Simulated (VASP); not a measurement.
A run of VASP 6.6.1:

File INCAR:

```
SYSTEM = CdSiN2
PREC     = Accurate       ! precision mode
ENCUT    = 600            ! plane-wave cutoff, eV
EDIFF    = 1E-6           ! SCF threshold, eV
ISMEAR   = -1             ! smearing method
SIGMA    = 0.02           ! smearing width, eV
LREAL    = .False.        ! projectors in reciprocal space
LASPH    = .True.         ! aspherical terms in the spheres
NELM     = 120            ! most SCF steps
ALGO     = Normal         ! electronic algorithm
ISIF     = 2              ! what is computed and relaxed
LWAVE    = .False.        ! write WAVECAR
LCHARG   = .True.         ! write CHGCAR
GGA      = PE             ! functional
LELF     = .True.         ! ELF
LVHAR    = .True.       
NBANDS   = 21             ! bands
GGA_COMPAT= .False.
```

The input KPOINTS:

```
Automatic mesh
0
Gamma
  12 12 4
  0 0 0
```

The input POSCAR:

```
CdSiN2
1.0
    3.1640829258      0.0000000000      0.0000000000
   -1.5820414629      2.7401761935      0.0000000000
    0.0000000000      0.0000000000      5.8307572186
Cd Si N
1 1 2
Direct
    0.3333333333      0.6666666667      0.0069028054
    0.6666666667      0.3333333333      0.5254586258
    0.3333333333      0.6666666667      0.4120683588
    0.6666666667      0.3333333333      0.8055702100
```

Potentials or basis: VASP PAW PBE potentials, release 64 (Cd, Si, N).

The run is started by

```console
$ cat potpaw_PBE.64/Cd/POTCAR potpaw_PBE.64/Si/POTCAR potpaw_PBE.64/N/POTCAR > POTCAR
$ mpirun -np 1 vasp_std > vasp.out
```

Hardware: 1 thread of Intel Xeon 8259CL (shared host).

Problem. Estimate the wall time of this run.

Solution. It took 2.8 min on 1 thread of Intel Xeon 8259CL, on a shared host, peak memory 0.24 GiB. Counts: scf iterations 14, k points 69.
